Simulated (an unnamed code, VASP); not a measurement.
La7ScO12: VASP beside the unnamed code

```
La Sc O
1.0
    12.53356    0.00000    0.00000
    -3.13339    5.42719    0.00000
     0.00000    0.00000    6.59953
La Sc O
7 1 12
Direct
  0.18104 0.68122 0.25000
  0.16762 0.66779 0.75000
  0.33202 0.33219 0.75000
  0.65431 0.65404 0.25000
  0.83660 0.33636 0.25000
  0.66503 0.66505 0.75000
  0.83284 0.33278 0.75000
  0.33458 0.33493 0.25000
  0.25647 0.49509 0.01520
  0.00397 0.50428 0.99233
  0.25672 0.01791 0.01494
  0.25647 0.49509 0.48480
  0.00397 0.50428 0.50767
  0.25672 0.01791 0.48506
  0.74693 0.49714 0.99678
  0.48657 0.48704 0.02399
  0.74732 0.99636 0.99677
  0.74693 0.49714 0.50322
  0.48657 0.48704 0.47601
  0.74732 0.99636 0.50323
```

Alike in both runs: functional PBEsol; k mesh 3 × 3 × 2; occupations gaussian, width 0.02 eV; no spin polarisation.

The unnamed code relaxed the structure, and its values are those at the end. VASP's run is a single point on that final structure, the one shown.

|  | VASP | unnamed code |
| --- | --- | --- |
| version | VASP 6.6.1 | unnamed code |
| potentials or method | VASP PAW PBE potentials, release 64 (La, Sc_sv, O), cutoff 520 eV | plane waves, PAW |
| valence electrons in the cell | 160 | 160 |

```csv
,VASP,unnamed code,unnamed code less VASP
gap on the k mesh at the Fermi level (eV),1.65,1.66,+0.001
rms of the force components (eV/Å),0.012,0.007,-0.0051
```

VASP's potentials were made for PBE, not for PBEsol. The functional is the same, so the differences come from potentials, cutoffs and numerics.

The k mesh is coarse, so the values compare programs but aren't converged. Spin-orbit coupling is off throughout.
